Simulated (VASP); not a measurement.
Cu3B:

```
Cu B
1.0
     2.44623    0.00000    0.00000
    -1.22311    2.11849    0.00000
     0.00000    0.00000    7.59059
Cu B
3 1
Direct
  0.66667 0.33333 0.50000
  0.33333 0.66667 0.24192
  0.33333 0.66667 0.75808
  0.66667 0.33333 0.00000
```

The cell was generated, and may not be a known phase.

```yaml
Program: VASP 6.6.1
Task: relaxation of cell and atoms
Functional: PBE
Potentials_or_basis: VASP PAW PBE potentials, release 64 (Cu, B)
Cutoff: 600 eV
k_mesh: 9 × 9 × 3
Occupations: gaussian, width 0.2 eV
Spin: no spin polarisation
```

At the start: pressure 14.2 GPa; volume 9.83 Å³/atom.

Task: Where does the relaxation end?

Result: Over 7 steps the energy falls by 179.0 meV/atom and the volume is 10.63 Å³/atom (+8.1 %); space group P-6m2 (No. 187, to 0.1 Å) before and after.

The path:
| step | energy change (eV) | largest force (eV/Å) | pressure (GPa) | volume (Å³) |
| --- | --- | --- | --- | --- |
| 1 | 0.0000 | 2.2015 | 14.22 | 39.34 |
| 2 | -0.4139 | 1.1325 | -8.75 | 44.51 |
| 3 | -0.4142 | 1.1624 | -8.11 | 44.27 |
| 4 | -0.6654 | 0.5707 | -2.63 | 42.72 |
| 5 | -0.7097 | 0.0215 | 2.32 | 41.79 |
| 6 | -0.7100 | 0.0643 | 1.96 | 41.86 |
| 7 | -0.7159 | 0.0136 | -0.10 | 42.52 |

Final structure:
```
Cu B
1.0
     2.58310    0.00000    0.00000
    -1.29155    2.23703    0.00000
     0.00000    0.00000    7.35868
Cu B
3 1
Direct
  0.66667 0.33333 0.50000
  0.33333 0.66667 0.20732
  0.33333 0.66667 0.79268
  0.66667 0.33333 0.00000
```

Timing: the PBE cell relaxation behind this (4 atoms in its input) needed 2.5 min (wall time) on one MPI rank of Intel Xeon 8481C. Command: `mpirun -np 1 vasp_std > vasp.out`. The host was shared, so the time is rough.
